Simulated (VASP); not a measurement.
Wanted: the native input for a VASP 6.6.1 run.

| Property | Result |
| --- | --- |
| Task | relaxation of cell and atoms |
| Functional | PBE |
| Potentials or basis | VASP PAW PBE potentials, release 64 (Nb_sv, C) |
| Cutoff | 600 eV |
| k mesh | 10 × 10 × 10 |
| Occupations | gaussian, width 0.1 eV |
| Spin | no spin polarisation |
| Dipole correction | no |
| Further INCAR settings | ALGO = Normal; EDIFF = 1e-07; IBRION = 2; EDIFFG = -0.01; NSW = 100; ISIF = 3 |

The structure of Nb3C2 lies in POSCAR:

```
Nb3C2
1.0
    4.1803496546      0.0000000000      0.0000000000
    0.0000000000      4.1803496546      0.0000000000
    0.0000000000      0.0000000000      4.1803496546
Nb C
3 2
Direct
    0.5000000000      0.0000000000      0.0000000000
    0.0000000000      0.5000000000      0.0000000000
    0.0000000000      0.0000000000      0.5000000000
    0.0000000000      0.0000000000      0.0000000000
    0.5000000000      0.5000000000      0.5000000000
```

The cell was generated, and may not be a known phase.

One way to write it, as run:

INCAR

```
ALGO     = Normal         # electronic algorithm
EDIFF    = 1E-7           # SCF threshold, eV
EDIFFG   = -0.01          # ionic threshold
ENCUT    = 600            # plane-wave cutoff, eV
GGA      = PE             # functional
IBRION   = 2              # ionic algorithm
ISIF     = 3              # what is computed and relaxed
ISMEAR   = 0              # smearing method
LASPH    = T              # aspherical terms in the spheres
LCHARG   = F              # write CHGCAR
LREAL    = F              # projectors in reciprocal space
LWAVE    = F              # write WAVECAR
NELM     = 60             # most SCF steps
NSW      = 100            # ionic steps
PREC     = Accurate       # precision mode
SIGMA    = 0.1            # smearing width, eV
```

KPOINTS

```
k-points
0
Gamma
  10 10 10
```

Potentials or basis: VASP PAW PBE potentials, release 64 (Nb_sv, C).

Command:

```console
$ cat potpaw_PBE.64/Nb_sv/POTCAR potpaw_PBE.64/C/POTCAR > POTCAR
$ mpirun -np 1 vasp_std > vasp.out
```

It gave:

```yaml
Relaxed_volume: 14.54 Å³/atom
Relaxed_cell: a = 4.174 Å, b = 4.174 Å, c = 4.174 Å, α = 90.00°, β = 90.00°, γ = 90.00°
Space_group_after_relaxing_to_0.1_Å: Pm-3m (No. 221)
Energy_gained_by_relaxing: 0.2 meV/atom
Ionic_steps: 3
Pressure_after_relaxing: 0.0 GPa
Band_gap_on_the_k_mesh: zero (an odd number of electrons rules out a gap without spin polarisation)
```

Wall time 3.1 min on 1 thread of Intel(R) Xeon(R) 6975P-C (Granite Rapids), with other jobs on the host, peak memory 0.28 GiB.
